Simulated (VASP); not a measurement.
# C in VASP: single point with PBEsol

Aim: the single point of C with PBEsol.

Everything below comes from runs of VASP 6.6.1. Logs are shortened: lines on timing, memory, paths and dates and some standing lists are left out, and cuts for length are marked.

**1. The cell of the first run**

The cell holds a slab with vacuum, 10 atoms: a = 2.513 Å, b = 2.513 Å, c = 22.720 Å, α = 90.00°, β = 90.00°, γ = 120.00°.

**2. Single point, PBEsol**

INCAR reads:

```
SYSTEM = C
ALGO = Normal
DIPOL = 0.5 0.5 0.500
EDIFF = 1E-6
ENCUT = 520
GGA = PS
GGA_COMPAT = .FALSE.
IDIPOL = 3
ISIF = 2
ISMEAR = 0
LASPH = .TRUE.
LCHARG = .FALSE.
LDIPOL = .TRUE.
LREAL = .FALSE.
LWAVE = .FALSE.
NBANDS = 31
NELM = 120
NELMDL = -8
PREC = Accurate
SIGMA = 0.03
```

KPOINTS reads:

```
k-points
0
G
  12 12 1
  0 0 0
```

POSCAR reads:

```
C
1.0
    2.5128226530      0.0000000288      0.0000000000
   -1.2564113514      2.1761682383      0.0000000000
    0.0000000000      0.0000000000     22.7197626521
C
10
Direct
    1.0000000000      0.0000000000      0.3137249902
    0.6666666667      0.3333333333      0.3252412247
    0.6666666667      0.3333333333      0.3990308715
    0.3333333333      0.6666666667      0.4203523780
    0.3333333333      0.6666666667      0.4888372630
    0.0000000000      0.0000000000      0.5111651868
    0.0000000000      0.0000000000      0.5796503737
    0.6666666667      0.3333333333      0.6009719340
    0.6666666667      0.3333333333      0.6747614475
    0.3333333333      0.6666666667      0.6862775117
```

Potentials or basis: VASP PAW PBE potentials, release 64 (C).

Command:

```sh
$ cat potpaw_PBE.64/C/POTCAR > POTCAR
$ mpirun -np 1 vasp_std > vasp.out
```

OUTCAR:

```text
SYSTEM = C
   EDIFF = 1E-6
   ENCUT = 520
   GGA = PS
   ISIF = 2
   ISMEAR = 0
   LASPH = .TRUE.
   LREAL = .FALSE.
   NELM = 120
   NELMDL = -8
   PREC = Accurate

 ion  position               nearest neighbor table
   1  0.000  0.000  0.314-   2 1.47   2 1.47   2 1.47
   2  0.667  0.333  0.325-   1 1.47   1 1.47   1 1.47   3 1.68
   3  0.667  0.333  0.399-   4 1.53   4 1.53   4 1.53   2 1.68
   4  0.333  0.667  0.420-   3 1.53   3 1.53   3 1.53   5 1.56
   5  0.333  0.667  0.489-   6 1.54   6 1.54   6 1.54   4 1.56
   6  0.000  0.000  0.511-   5 1.54   5 1.54   5 1.54   7 1.56
   7  0.000  0.000  0.580-   8 1.53   8 1.53   8 1.53   6 1.56
   8  0.667  0.333  0.601-   7 1.53   7 1.53   7 1.53   9 1.68
   9  0.667  0.333  0.675-  10 1.47  10 1.47  10 1.47   8 1.68
  10  0.333  0.667  0.686-   9 1.47   9 1.47   9 1.47

  LATTYP: Found a hexagonal cell.
 ALAT       =     2.5128226530
 C/A-ratio  =     9.0415304976

  Lattice vectors:

 A1 = (   2.5128226530,   0.0000000288,   0.0000000000)
 A2 = (  -1.2564113514,   2.1761682383,   0.0000000000)
 A3 = (   0.0000000000,   0.0000000000,  22.7197626521)

Analysis of symmetry for initial positions (statically):
=====================================================================
 Subroutine PRICEL returns:
 Original cell was already a primitive cell.

 Routine SETGRP: Setting up the symmetry group for a
 hexagonal supercell.

 Subroutine GETGRP returns: Found 12 space group operations
 (whereof  6 operations were pure point group operations)
 out of a pool of 24 trial point group operations.

The static configuration has the point symmetry C_3v.
 The point group associated with its full space group is D_3d.

Analysis of symmetry for dynamics (positions and initial velocities):
=====================================================================
 Subroutine PRICEL returns:
 Original cell was already a primitive cell.

 Routine SETGRP: Setting up the symmetry group for a
 hexagonal supercell.

 Subroutine GETGRP returns: Found 12 space group operations
 (whereof  6 operations were pure point group operations)
 out of a pool of 24 trial point group operations.

The dynamic configuration has the point symmetry C_3v.
 The point group associated with its full space group is D_3d.

 Subroutine INISYM returns: Found 12 space group operations
 (whereof  6 operations are pure point group operations),
 and found     1 'primitive' translations

----------------------------------------------------------------------------------------

                                     Primitive cell

  volume of cell :     124.2390

  direct lattice vectors                    reciprocal lattice vectors
     2.512822653  0.000000029  0.000000000     0.397958842  0.229761651  0.000000000
    -1.256411351  2.176168238  0.000000000    -0.000000005  0.459523292  0.000000000
     0.000000000  0.000000000 22.719762652     0.000000000  0.000000000  0.044014544

  length of vectors
     2.512822653  2.512822653 22.719762652     0.459523292  0.459523292  0.044014544

  position of ions in fractional coordinates (direct lattice)
     0.000000000  0.000000000  0.313724990
     0.666666667  0.333333333  0.325241225
     0.666666667  0.333333333  0.399030872
     0.333333333  0.666666667  0.420352378
     0.333333333  0.666666667  0.488837263
     0.000000000  0.000000000  0.511165187
     0.000000000  0.000000000  0.579650374
     0.666666667  0.333333333  0.600971934
     0.666666667  0.333333333  0.674761448
     0.333333333  0.666666667  0.686277512

  ion indices of the primitive-cell ions
   primitive index   ion index
                 1           1
                 2           2
                 3           3
                 4           4
                 5           5
                 6           6
                 7           7
                 8           8
                 9           9
                10          10

----------------------------------------------------------------------------------------

 KPOINTS: k-points

Automatic generation of k-mesh.
 Grid dimensions read from file:
 generate k-points for:   12   12    1

 Generating k-lattice:

  Cartesian coordinates                     Fractional coordinates (reciprocal lattice)
     0.033163237  0.019146804  0.000000000     0.083333333  0.000000000  0.000000000
    -0.000000000  0.038293608  0.000000000    -0.000000000  0.083333333  0.000000000
     0.000000000  0.000000000  0.044014544     0.000000000  0.000000000  1.000000000

  Length of vectors
     0.038293608  0.038293608  0.044014544

  Shift w.r.t. Gamma in fractional coordinates (k-lattice)
     0.000000000  0.000000000  0.000000000

 Subroutine IBZKPT returns following result:
 ===========================================

 Found     19 irreducible k-points:

 Following reciprocal coordinates:
            Coordinates               Weight
  0.000000  0.000000  0.000000      1.000000
  0.083333  0.000000  0.000000      6.000000
  0.166667  0.000000  0.000000      6.000000
  0.250000  0.000000  0.000000      6.000000
  0.333333 -0.000000  0.000000      6.000000
  0.416667  0.000000  0.000000      6.000000
[... 11 lines left out ...]
  0.333333  0.250000  0.000000     12.000000
  0.333333  0.333333  0.000000      2.000000
   k-points           NKPTS =     19   k-points in BZ     NKDIM =     19   number of bands    NBANDS=     31
   number of dos      NEDOS =    301   number of ions     NIONS =     10
   total plane-waves  NPLWV =  72000
   dimension x,y,z NGX =    20 NGY =   20 NGZ =  180
   dimension x,y,z NGXF=    40 NGYF=   40 NGZF=  360
   ions per type =              10
   NGX,Y,Z   is equivalent  to a cutoff of  13.23, 13.23, 13.17 a.u.
   NGXF,Y,Z  is equivalent  to a cutoff of  26.46, 26.46, 26.34 a.u.
 SYSTEM =  C
   PREC   = accura    normal or accurate (medium, high low for compatibility)
   ISTART =      0    job   : 0-new  1-cont  2-samecut
   ICHARG =      2    charge: 1-file 2-atom 10-const
   ISPIN  =      1    spin polarized calculation?
   LNONCOLLINEAR =      F non collinear calculations
   LSORBIT =      F    spin-orbit coupling
   LASPH  =      T    aspherical Exc in radial PAW
   ENCUT  =  520.0 eV  38.22 Ry    6.18 a.u.   4.67  4.67 42.24*2*pi/ulx,y,z
   NELM   =    120;   NELMIN=  2; NELMDL= -8     # of ELM steps
   EDIFF  = 0.1E-05   stopping-criterion for ELM
   LREAL  =      F    real-space projection
   EDIFFG = 0.1E-04   stopping-criterion for IOM
   NSW    =      0    number of steps for IOM
   IBRION =     -1    ionic relax: 0-MD 1-quasi-New 2-CG
   NFREE  =      0    steps in history (QN), initial steepest desc. (CG)
   ISIF   =      2    stress and relaxation
   ISYM   =      2    0-nonsym 1-usesym 2-fastsym
   POTIM  = 0.5000    time-step for ionic-motion
   TEBEG  =    0.0;   TEEND  =   0.0 temperature during run
   PSTRESS=    0.0 pullay stress
   NELECT =      40.0000    total number of electrons
   NUPDOWN=      -1.0000    fix difference up-down
   EMIN   =  10.00;   EMAX   =-10.00  energy-range for DOS
   EFERMI =   0.00;   METHOD = LEGACY
   ISMEAR =     0;   SIGMA  =   0.03  broadening in eV -4-tet -1-fermi 0-gaus
   EFERMI_NEDOS =   21; number of points for ismear=-14 and -15
   IALGO  =     38    algorithm
   IMIX   =      4    mixing-type and parameters
     AMIX     =   0.40;   BMIX     =  1.00
     AMIX_MAG =   1.60;   BMIX_MAG =  1.00
  volume/ion in A,a.u.               =      12.42        83.84
  Fermi-wavevector in a.u.,A,eV,Ry     =   1.122041  2.120350 17.129414  1.258976
  Thomas-Fermi vector in A             =   2.258699
   LORBIT       =      0    0 simple, 1 ext, 2 COOP (PROOUT), +10 PAW based schemes
   GGA     = PS    functional components
   LHFCALC =     F    Hartree Fock is set to
   AEXX    =    0.0000 exact exchange contribution
   IVDW    =     0    specifies the selected vdW correction
   LEPSILON=     F    determine dielectric tensor
   LRPA    =     F    only Hartree local field effects (RPA)
 non-spin polarized calculation
 Gauss-broadening in eV      SIGMA  =   0.03
  energy-cutoff  :      520.00
  volume of cell :      124.24
 maximum number of plane-waves:      3378
 NGX is ok and might be reduce to    20

 number of electron      40.0000001 magnetization

 dipolmoment           0.000000      0.000000     -0.000059 electrons x Angstroem

 Free energy of the ion-electron system (eV)
  ---------------------------------------------------
  ext. energy  EPLUGINS =         0.00000000
  ---------------------------------------------------
  free energy    TOTEN  =       -92.11319014 eV

  energy without entropy =      -92.11120863  energy(sigma->0) =      -92.11219939

 E-fermi :   2.3847     XC(G=0):  -6.7769

 val. band max:        2.3829387457   @ k =   0.3333   0.0833   0.0000
 cond. band min:       2.4178837602   @ k =   0.2500   0.1667   0.0000
 fundamental gap:      0.0349450145
 Fermi energy:         2.3846845872

 k-point     1 :       0.0000    0.0000    0.0000
  band No.  band energies     occupation
      1     -20.7495      2.00000
      2     -19.6928      2.00000
      3     -18.4084      2.00000
      4     -16.8884      2.00000
      5     -15.4237      2.00000
      6     -11.0264      2.00000
[... 23 lines left out ...]
     30       8.8212      0.00000
     31       8.8212      0.00000

 k-point     2 :       0.0833    0.0000    0.0000
  band No.  band energies     occupation
      1     -20.5773      2.00000
      2     -19.5223      2.00000
      3     -18.2411      2.00000
      4     -16.7266      2.00000
      5     -15.2707      2.00000
      6     -10.8718      2.00000
[... 570 lines left out ...]
 k-point    19 :       0.3333    0.3333    0.0000
  band No.  band energies     occupation
      1     -13.4807      2.00000
      2     -13.4805      2.00000
      3     -12.8796      2.00000
      4     -12.7216      2.00000
      5     -11.0881      2.00000
      6     -11.0876      2.00000
[... 23 lines left out ...]
     30      13.2916      0.00000
     31      14.3481      0.00000

------------------------ aborting loop because EDIFF is reached ----------------------------------------

 vacuum level on the upper side and lower side of the slab       (xc-potential included)        -0.164        -0.162

  FORCE on cell =-STRESS in cart. coord.  units (eV):
  Direction    XX          YY          ZZ          XY          YZ          ZX
  --------------------------------------------------------------------------------------
  -------------------------------------------------------------------------------------
  Total        0.5396264      0.5396264      0.1635691      0.0000000     -0.0000000      0.0000000
  in kB        6.9589808      6.9589808      2.1093750      0.0000000     -0.0000000      0.0000000
  external PRESSURE =       5.3424455 kB  Pullay stress =       0.0000000 kB

 VOLUME and BASIS-vectors are now :
 -----------------------------------------------------------------------------
  energy-cutoff  :      520.00
  volume of cell :      124.24
      direct lattice vectors                 reciprocal lattice vectors
     2.512822653  0.000000029  0.000000000     0.397958842  0.229761651  0.000000000
    -1.256411351  2.176168238  0.000000000    -0.000000005  0.459523292  0.000000000
     0.000000000  0.000000000 22.719762652     0.000000000  0.000000000  0.044014544

 POSITION                                       TOTAL-FORCE (eV/Angst)
 -----------------------------------------------------------------------------------
      0.00000      0.00000      7.12776        -0.000000      0.000000     -0.019010
      1.25641      0.72539      7.38940        -0.000000     -0.000000      0.003320
      1.25641      0.72539      9.06589         0.000000     -0.000000     -0.024726
     -0.00000      1.45078      9.55031         0.000000     -0.000000      0.006726
     -0.00000      1.45078     11.10627        -0.000000     -0.000000     -0.006738
      0.00000      0.00000     11.61355         0.000000      0.000000      0.006738
      0.00000      0.00000     13.16952        -0.000000      0.000000     -0.006726
      1.25641      0.72539     13.65394        -0.000000      0.000000      0.024726
      1.25641      0.72539     15.33042        -0.000000      0.000000     -0.003320
     -0.00000      1.45078     15.59206         0.000000     -0.000000      0.019010
 -----------------------------------------------------------------------------------
    total drift:                               -0.000000      0.000000     -0.011771

  FREE ENERGIE OF THE ION-ELECTRON SYSTEM (eV)
  ---------------------------------------------------
  free  energy   TOTEN  =       -92.1131901430 eV

  energy  without entropy=      -92.1112086348  energy(sigma->0) =      -92.11219939

 vacuum level on the upper side and lower side of the slab         7.042         7.044
```

Wall time 2.3 min (1 thread of Intel Xeon (Emerald Rapids), shared host); peak memory 0.25 GiB.

What came out:

| Item | Value |
| --- | --- |
| Free energy | -92.1132 eV |
| Largest force | 0.025 eV/Å |
| Band gap on the k mesh | zero (bands 20 and 21 overlap by 0.72 eV) |

Forces in eV/Å, atoms in the order of the input:
```
C    0.000  0.000 -0.019
C    0.000  0.000  0.003
C    0.000  0.000 -0.025
C    0.000  0.000  0.007
C    0.000  0.000 -0.007
C    0.000  0.000  0.007
C    0.000  0.000 -0.007
C    0.000  0.000  0.025
C    0.000  0.000 -0.003
C    0.000  0.000  0.019
```

Levels at points of the mesh, in eV from the Fermi level:
| k point | band 16 | band 17 | band 18 | band 19 | band 20 | band 21 | band 22 | band 23 | band 24 | band 25 |
| --- | --- | --- | --- | --- | --- | --- | --- | --- | --- | --- |
| (0.00, 0.00, 0.00) | -2.71 | -2.71 | -2.19 | -2.19 | -0.09 | 1.18 | 4.50 | 4.51 | 4.52 | 4.52 |
| (0.50, 0.00, 0.00) | -6.20 | -5.72 | -5.16 | -5.06 | -0.28 | -0.19 | 3.03 | 3.61 | 4.17 | 4.90 |

Caveat: the PAW data sets were made with another functional, which shifts forces and pressure a little.

The gap in the log of VASP goes by the Fermi energy; the results here count the filled bands.